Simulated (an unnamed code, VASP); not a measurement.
# One calculation of WS2, two programs

INCAR

```
SYSTEM = WS2
ALGO = Normal
EDIFF = 1E-6
ENCUT = 520
GGA = PS
ISIF = 2
ISMEAR = 0
IVDW = 12
LASPH = .True.
LCHARG = .True.
LELF = .True.
LREAL = .False.
LVHAR = .True.
LWAVE = .False.
NBANDS = 20
NELM = 80
PREC = Accurate
SIGMA = 0.05
```

KPOINTS

```
k-points
0
Gamma
  12 12 12
  0 0 0
```

POSCAR

```
WS2
1.0
    1.6071000000      0.9278596176      6.6839666667
   -1.6071000000      0.9278596176      6.6839666667
    0.0000000000     -1.8557192352      6.6839666667
W S
1 2
Direct
    0.9993605138      0.9993605138      0.9993605138
    0.7554704513      0.7554704513      0.7554704513
    0.5764690349      0.5764690349      0.5764690349
```

Input for the unnamed code:

```yaml
crystal:
  lattice:
    - [1.6071, 0.9278596176, 6.6839666667]
    - [-1.6071, 0.9278596176, 6.6839666667]
    - [0.0, -1.8557192352, 6.6839666667]
  atoms:
    - { symbol: W, position: [0.9993605138, 0.9993605138, 0.9993605138] }
    - { symbol: S, position: [0.7554704513, 0.7554704513, 0.7554704513] }
    - { symbol: S, position: [0.5764690349, 0.5764690349, 0.5764690349] }
basis:
  ecutwfc: 420
kpoints:
  mp_grid: { grid: [12, 12, 12] }
hamiltonian:
  xc: pbesol
  pseudopotentials: { kind: paw, paw: { folder: soft_1 } }
  dispersion: d3bj
scf:
  occupations: { method: gaussian, width: 0.05 }
output:
  forces: true
  stress: true
  eigenvalues: true
  write_density: true
  write_potential: true
  elf: true
  volumetric_format: npy
```

Alike in both runs: task single point; functional PBEsol; dispersion D3(BJ); k mesh 12 × 12 × 12; occupations gaussian, width 0.05 eV; no spin polarisation.

```csv
,VASP,unnamed code
version,VASP 6.6.1,unnamed code
potentials or method,"VASP PAW PBE potentials, release 64 (W_sv, S)","scalar-relativistic, plane waves, PAW"
plane-wave cutoff (eV),520,420
valence electrons in the cell,26,26
```

The unnamed code gave:

- gap on the k mesh at the Fermi level (eV): 0.90
- least direct gap on the mesh (eV): 1.63
- pressure (GPa): -24.5
- traceless stress, the component that is largest in VASP (GPa): -13.13
- rms of the force components (eV/Å): 1.679

**Question.** What did VASP give for the same quantities?

**Answer.** gap on the k mesh at the Fermi level (eV): 0.90; least direct gap on the mesh (eV): 1.63; pressure (GPa): -24.4; traceless stress, the component that is largest in VASP (GPa): -13.11; rms of the force components (eV/Å): 1.675.

VASP's potentials were made for PBE, not for PBEsol, and the unnamed code warns of the same on its side. Atom by atom the forces differ by 0.004 eV/Å (rms over components).

Spin-orbit coupling is off throughout.

How long it took:

- unnamed code: 47 s of wall time on 1 thread of an Arm Neoverse N1, started by `dft run input.yaml --threads 1 --pin off --max-ram 2048MiB --backend cpu --events-out ev --progress --plain --runs-dir out`.

Each time is that of a single run on a shared host, so it is rough. A run may also have computed things that aren't shown. The unnamed code was a development build.
